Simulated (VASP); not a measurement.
A run of VASP 6.6.1:

File INCAR:

```
PREC = Accurate
ENCUT = 600
EDIFF = 1E-6
ISMEAR = 0
SIGMA = 0.2
LREAL = F
LASPH = T
NELM = 120
ALGO = Normal
ISIF = 2
LWAVE = F
LCHARG = F
GGA = PE
NBANDS = 20
GGA_COMPAT = F
```

Contents of KPOINTS:

```
Automatic mesh
0
Gamma
  6 6 2
```

POSCAR

```
Al6N
1.0
    2.8198917989      0.0000000000      0.0000000000
    0.0000000000      2.8198917989      0.0000000000
    0.0000000000      0.0000000000     12.7314512039
Al N
6 1
Direct
    0.5000000000      0.5000000000      0.8202880517
    0.5000000000      0.5000000000      0.1797119483
    0.0000000000      0.0000000000      0.0000000000
    0.0000000000      0.0000000000      0.6610126640
    0.5000000000      0.5000000000      0.5000000000
    0.0000000000      0.0000000000      0.3389873360
    0.5000000000      0.5000000000      0.0000000000
```

Potentials or basis: VASP PAW PBE potentials, release 64 (Al, N).

Launch:

```bash
$ cat potpaw_PBE.64/Al/POTCAR potpaw_PBE.64/N/POTCAR > POTCAR
$ mpirun -np 1 vasp_std > vasp.out
```

Hardware: 1 thread of Intel Xeon 8481C, with other jobs on the host.

Question: How long does it take, and how much memory?

Answer: Run time: 49 s on 1 thread of Intel Xeon 8481C (shared host), peak memory 0.24 GiB. Counts: scf iterations 14, k points 20.
